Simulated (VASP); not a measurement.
# B6C (Fm-3m) in VASP: relaxation of cell and atoms with PBE

Aim: the relaxation of cell and atoms of B6C with PBE.

Everything below comes from runs of VASP 6.6.1. Logs are shortened: lines on timing, memory, paths and dates and some standing lists are left out, and cuts for length are marked.

## Step 1: The cell of the first run

It takes space group Fm-3m (No. 225, cubic). The conventional cell has a = 6.280 Å, b = 6.280 Å, c = 6.280 Å, α = 90.00°, β = 90.00°, γ = 90.00°. B (site symmetry mmm) has 8 B at 2.22 Å and 2 C at 2.22 Å within 2.9 Å. Within 2.9 Å of C (site symmetry m-3m) lie 12 B at 2.22 Å.

The cell was generated, and may not be a known phase.

## Step 2: Relaxation of cell and atoms, PBE

INCAR

```
PREC = Accurate
ENCUT = 600
EDIFF = 1E-7
ISMEAR = 0
SIGMA = 0.2
LREAL = False
LASPH = True
NELM = 120
ALGO = Normal
ISIF = 3
LWAVE = False
LCHARG = False
GGA = PE
IBRION = 2
NSW = 36
EDIFFG = -0.08
GGA_COMPAT = False
NELMIN = 4
```

KPOINTS

```
regular mesh
0
Gamma
  5 5 5
```

POSCAR

```
B6C
1.0
    0.0000000000      3.1399459200      3.1399459200
    3.1399459200      0.0000000000      3.1399459200
    3.1399459200      3.1399459200      0.0000000000
B C
6 1
Direct
    0.5000000000      0.5000000000      0.0000000000
    0.5000000000      0.0000000000      0.5000000000
    0.0000000000      0.0000000000      0.5000000000
    0.0000000000      0.5000000000      0.0000000000
    0.0000000000      0.5000000000      0.5000000000
    0.5000000000      0.0000000000      0.0000000000
    0.0000000000      0.0000000000      0.0000000000
```

Potentials or basis: VASP PAW PBE potentials, release 64 (B, C).

The run is started by

```sh
$ cat potpaw_PBE.64/B/POTCAR potpaw_PBE.64/C/POTCAR > POTCAR
$ mpirun -np 1 vasp_std > vasp.out
```

OUTCAR:

```text
PREC = Accurate
   ENCUT = 600
   EDIFF = 1E-7
   ISMEAR = 0
   LREAL = False
   LASPH = True
   NELM = 120
   ISIF = 3
   GGA = PE
   IBRION = 2
   NSW = 36
   EDIFFG = -0.08
   NELMIN = 4

 ion  position               nearest neighbor table
   1  0.500  0.500  0.000-
   2  0.500  0.000  0.500-
   3  0.000  0.000  0.500-
   4  0.000  0.500  0.000-
   5  0.000  0.500  0.500-
   6  0.500  0.000  0.000-
   7  0.000  0.000  0.000-

  LATTYP: Found a face centered cubic cell.
 ALAT       =     6.2798918400

  Lattice vectors:

 A1 = (   0.0000000000,   3.1399459200,   3.1399459200)
 A2 = (   3.1399459200,   0.0000000000,   3.1399459200)
 A3 = (   3.1399459200,   3.1399459200,   0.0000000000)

Analysis of symmetry for initial positions (statically):
=====================================================================
 Subroutine PRICEL returns:
 Original cell was already a primitive cell.

 Routine SETGRP: Setting up the symmetry group for a
 face centered cubic supercell.

 Subroutine GETGRP returns: Found 48 space group operations
 (whereof 48 operations were pure point group operations)
 out of a pool of 48 trial point group operations.

The static configuration has the point symmetry O_h .

Analysis of symmetry for dynamics (positions and initial velocities):
=====================================================================
 Subroutine PRICEL returns:
 Original cell was already a primitive cell.

 Routine SETGRP: Setting up the symmetry group for a
 face centered cubic supercell.

 Subroutine GETGRP returns: Found 48 space group operations
 (whereof 48 operations were pure point group operations)
 out of a pool of 48 trial point group operations.

The dynamic configuration has the point symmetry O_h .

 Subroutine INISYM returns: Found 48 space group operations
 (whereof 48 operations are pure point group operations),
 and found     1 'primitive' translations

----------------------------------------------------------------------------------------

                                     Primitive cell

  volume of cell :      61.9151

  direct lattice vectors                    reciprocal lattice vectors
     0.000000000  3.139945920  3.139945920    -0.159238411  0.159238411  0.159238411
     3.139945920  0.000000000  3.139945920     0.159238411 -0.159238411  0.159238411
     3.139945920  3.139945920  0.000000000     0.159238411  0.159238411 -0.159238411

  length of vectors
     4.440554105  4.440554105  4.440554105     0.275809019  0.275809019  0.275809019

  position of ions in fractional coordinates (direct lattice)
     0.500000000  0.500000000  0.000000000
     0.500000000  0.000000000  0.500000000
     0.000000000  0.000000000  0.500000000
     0.000000000  0.500000000  0.000000000
     0.000000000  0.500000000  0.500000000
     0.500000000  0.000000000  0.000000000
     0.000000000  0.000000000  0.000000000

  ion indices of the primitive-cell ions
   primitive index   ion index
                 1           1
                 2           2
                 3           3
                 4           4
                 5           5
                 6           6
                 7           7

----------------------------------------------------------------------------------------

 KPOINTS: regular mesh

Automatic generation of k-mesh.
 Grid dimensions read from file:
 generate k-points for:    5    5    5

 Generating k-lattice:

  Cartesian coordinates                     Fractional coordinates (reciprocal lattice)
    -0.031847682  0.031847682  0.031847682     0.200000000  0.000000000  0.000000000
     0.031847682 -0.031847682  0.031847682     0.000000000  0.200000000  0.000000000
     0.031847682  0.031847682 -0.031847682     0.000000000  0.000000000  0.200000000

  Length of vectors
     0.055161804  0.055161804  0.055161804

  Shift w.r.t. Gamma in fractional coordinates (k-lattice)
     0.000000000  0.000000000  0.000000000

 Subroutine IBZKPT returns following result:
 ===========================================

 Found     10 irreducible k-points:

 Following reciprocal coordinates:
            Coordinates               Weight
  0.000000  0.000000  0.000000      1.000000
  0.200000  0.000000  0.000000      8.000000
  0.400000  0.000000  0.000000      8.000000
  0.200000  0.200000  0.000000      6.000000
  0.400000  0.200000  0.000000     24.000000
 -0.400000  0.200000  0.000000     24.000000
 -0.200000  0.200000  0.000000     12.000000
  0.400000  0.400000  0.000000      6.000000
 -0.400000  0.400000  0.000000     12.000000
 -0.400000  0.400000  0.200000     24.000000
   k-points           NKPTS =     10   k-points in BZ     NKDIM =     10   number of bands    NBANDS=     15
   number of dos      NEDOS =    301   number of ions     NIONS =      7
   total plane-waves  NPLWV =  46656
   dimension x,y,z NGX =    36 NGY =   36 NGZ =   36
   dimension x,y,z NGXF=    72 NGYF=   72 NGZF=   72
   ions per type =               6   1
   NGX,Y,Z   is equivalent  to a cutoff of  13.48, 13.48, 13.48 a.u.
   NGXF,Y,Z  is equivalent  to a cutoff of  26.96, 26.96, 26.96 a.u.
 SYSTEM =  unknown system
   PREC   = accura    normal or accurate (medium, high low for compatibility)
   ISTART =      0    job   : 0-new  1-cont  2-samecut
   ICHARG =      2    charge: 1-file 2-atom 10-const
   ISPIN  =      1    spin polarized calculation?
   LNONCOLLINEAR =      F non collinear calculations
   LSORBIT =      F    spin-orbit coupling
   LASPH  =      T    aspherical Exc in radial PAW
   ENCUT  =  600.0 eV  44.10 Ry    6.64 a.u.   8.87  8.87  8.87*2*pi/ulx,y,z
   NELM   =    120;   NELMIN=  4; NELMDL= -5     # of ELM steps
   EDIFF  = 0.1E-06   stopping-criterion for ELM
   LREAL  =      F    real-space projection
   EDIFFG = -.8E-01   stopping-criterion for IOM
   NSW    =     36    number of steps for IOM
   IBRION =      2    ionic relax: 0-MD 1-quasi-New 2-CG
   NFREE  =      1    steps in history (QN), initial steepest desc. (CG)
   ISIF   =      3    stress and relaxation
   ISYM   =      2    0-nonsym 1-usesym 2-fastsym
   POTIM  = 0.5000    time-step for ionic-motion
   TEBEG  =    0.0;   TEEND  =   0.0 temperature during run
   PSTRESS=    0.0 pullay stress
   NELECT =      22.0000    total number of electrons
   NUPDOWN=      -1.0000    fix difference up-down
   EMIN   =  10.00;   EMAX   =-10.00  energy-range for DOS
   EFERMI =   0.00;   METHOD = LEGACY
   ISMEAR =     0;   SIGMA  =   0.20  broadening in eV -4-tet -1-fermi 0-gaus
   EFERMI_NEDOS =   21; number of points for ismear=-14 and -15
   IALGO  =     38    algorithm
   IMIX   =      4    mixing-type and parameters
     AMIX     =   0.40;   BMIX     =  1.00
     AMIX_MAG =   1.60;   BMIX_MAG =  1.00
  volume/ion in A,a.u.               =       8.85        59.69
  Fermi-wavevector in a.u.,A,eV,Ry     =   1.159534  2.191202 18.293299  1.344520
  Thomas-Fermi vector in A             =   2.296126
   LORBIT       =      0    0 simple, 1 ext, 2 COOP (PROOUT), +10 PAW based schemes
   GGA     = PE    functional components
   LHFCALC =     F    Hartree Fock is set to
   AEXX    =    0.0000 exact exchange contribution
   IVDW    =     0    specifies the selected vdW correction
   LEPSILON=     F    determine dielectric tensor
   LRPA    =     F    only Hartree local field effects (RPA)
 conjugate gradient relaxation of ions
 non-spin polarized calculation
 Gauss-broadening in eV      SIGMA  =   0.20
  energy-cutoff  :      600.00
  volume of cell :       61.92
 maximum number of plane-waves:      2085
   NGX = 17   NGY = 17   NGZ = 17

--------------------------------------- Ionic step        1  -------------------------------------------

 number of electron      21.9999999 magnetization

 Free energy of the ion-electron system (eV)
  ---------------------------------------------------
  ext. energy  EPLUGINS =         0.00000000
  ---------------------------------------------------
  free energy    TOTEN  =       -35.43410947 eV

  energy without entropy =      -35.41597275  energy(sigma->0) =      -35.42504111

------------------------ aborting loop because EDIFF is reached ----------------------------------------

  FORCE on cell =-STRESS in cart. coord.  units (eV):
  Direction    XX          YY          ZZ          XY          YZ          ZX
  --------------------------------------------------------------------------------------
  -------------------------------------------------------------------------------------
  Total      -15.6937571    -15.6937571    -15.6937571      0.0000000     -0.0000000     -0.0000000
  in kB     -406.1074974   -406.1074974   -406.1074974      0.0000000     -0.0000000     -0.0000000
  external PRESSURE =    -406.1074974 kB  Pullay stress =       0.0000000 kB

 VOLUME and BASIS-vectors are now :
 -----------------------------------------------------------------------------
  energy-cutoff  :      600.00
  volume of cell :       61.92
      direct lattice vectors                 reciprocal lattice vectors
     0.000000000  3.139945920  3.139945920    -0.159238411  0.159238411  0.159238411
     3.139945920  0.000000000  3.139945920     0.159238411 -0.159238411  0.159238411
     3.139945920  3.139945920  0.000000000     0.159238411  0.159238411 -0.159238411
[... 42 lines left out ...]
 POSITION                                       TOTAL-FORCE (eV/Angst)
 -----------------------------------------------------------------------------------
      1.40017      1.40017      2.80033         0.000000      0.000000      0.000000
      1.40017      2.80033      1.40017         0.000000      0.000000      0.000000
      4.20050      1.40017      2.80033        -0.000000      0.000000      0.000000
      4.20050      2.80033      1.40017         0.000000      0.000000      0.000000
      2.80033      1.40017      1.40017        -0.000000     -0.000000      0.000000
      5.60067      4.20050      4.20050         0.000000      0.000000      0.000000
      0.00000      2.80033      2.80033         0.000000     -0.000000     -0.000000
 -----------------------------------------------------------------------------------
    total drift:                               -0.000000     -0.000000      0.000000

  FREE ENERGIE OF THE ION-ELECTRON SYSTEM (eV)
  ---------------------------------------------------
  free  energy   TOTEN  =       -38.2605051544 eV

  energy  without entropy=      -38.2472791420  energy(sigma->0) =      -38.25389215

--------------------------------------- Ionic step        3  -------------------------------------------

 number of electron      22.0000000 magnetization

 Free energy of the ion-electron system (eV)
  ---------------------------------------------------
  ext. energy  EPLUGINS =         0.00000000
  ---------------------------------------------------
  free energy    TOTEN  =       -38.27148475 eV

  energy without entropy =      -38.25819326  energy(sigma->0) =      -38.26483900

 E-fermi :   9.1605     XC(G=0): -12.6377

 val. band max:        8.9905456459   @ k =   0.4000   0.2000   0.0000
 cond. band min:       9.4820742588   @ k =   0.4000   0.4000   0.0000
 fundamental gap:      0.4915286130
 Fermi energy:         9.1604900249

 k-point     1 :       0.0000    0.0000    0.0000
  band No.  band energies     occupation
      1      -9.8375      2.00000
      2      -0.5177      2.00000
      3      -0.4127      2.00000
      4      -0.4127      2.00000
      5      -0.4127      2.00000
      6       2.0465      2.00000
      7       4.4893      2.00000
      8       4.4893      2.00000
      9       4.4893      2.00000
     10       4.7034      2.00000
     11       4.7034      2.00000
     12       4.7034      2.00000
     13      10.6131      0.00000
     14      10.6131      0.00000
     15      14.4877      0.00000
[... 182 lines left out ...]
 POSITION                                       TOTAL-FORCE (eV/Angst)
 -----------------------------------------------------------------------------------
      1.40830      1.40830      2.81660         0.000000      0.000000     -0.000000
      1.40830      2.81660      1.40830         0.000000     -0.000000      0.000000
      1.40830      1.40830     -0.00000        -0.000000     -0.000000     -0.000000
      1.40830     -0.00000      1.40830        -0.000000      0.000000      0.000000
      2.81660      1.40830      1.40830        -0.000000     -0.000000     -0.000000
      0.00000      1.40830      1.40830        -0.000000      0.000000     -0.000000
      0.00000      0.00000      0.00000        -0.000000      0.000000      0.000000
 -----------------------------------------------------------------------------------
    total drift:                                0.000000      0.000000      0.000000

  FREE ENERGIE OF THE ION-ELECTRON SYSTEM (eV)
  ---------------------------------------------------
  free  energy   TOTEN  =       -38.2714847496 eV

  energy  without entropy=      -38.2581932575  energy(sigma->0) =      -38.26483900

 reached required accuracy - stopping structural energy minimisation
```

Run time: 23 s. Hardware: 1 thread of Intel Xeon 8481C, shared host; peak memory 0.2 GiB.

What came out:

- Free energy: -38.2715 eV
- Relaxed volume: 6.38 Å³/atom
- Relaxed cell: a = 3.983 Å, b = 3.983 Å, c = 3.983 Å, α = 60.00°, β = 60.00°, γ = 60.00°
- Space group after relaxing (to 0.1 Å): Fm-3m (No. 225)
- Energy gained by relaxing: 405.3 meV/atom
- Ionic steps: 3
- Pressure after relaxing: 0.2 GPa
- Band gap on the k mesh: zero (bands 11 and 12 overlap by 4.78 eV)

The path:
```csv
step,energy change (eV),largest force (eV/Å),pressure (GPa),volume (Å³)
1,0.0000,0.0000,-40.61,61.92
2,-2.8264,0.0000,4.42,43.92
3,-2.8374,0.0000,0.21,44.69
```

Final structure:
```cif
data_structure
_symmetry_space_group_name_H-M 'P 1'
_symmetry_Int_Tables_number 1
_cell_length_a 3.9833
_cell_length_b 3.9833
_cell_length_c 3.9833
_cell_angle_alpha 60.000
_cell_angle_beta 60.000
_cell_angle_gamma 60.000
_cell_volume 44.69
loop_
_atom_site_label
_atom_site_type_symbol
_atom_site_fract_x
_atom_site_fract_y
_atom_site_fract_z
_atom_site_occupancy
B1 B 0.50000 0.50000 0.00000 1
B2 B 0.50000 0.00000 0.50000 1
B3 B 0.00000 0.00000 0.50000 1
B4 B 0.00000 0.50000 0.00000 1
B5 B 0.00000 0.50000 0.50000 1
B6 B 0.50000 0.00000 0.00000 1
C1 C 0.00000 0.00000 0.00000 1
```

Levels at points of the mesh, in eV from the Fermi level:
```
           k point  band 7  band 8  band 9  band 10  band 11  band 12  band 13  band 14  band 15
(0.00, 0.00, 0.00)   -4.67   -4.67   -4.67    -4.46    -4.46    -4.46     1.45     1.45     5.33
```

Caveat: the volume moved by over 15 % at a fixed basis, so the end points are rough.

The gap in the log of VASP goes by the Fermi energy; the results here count the filled bands.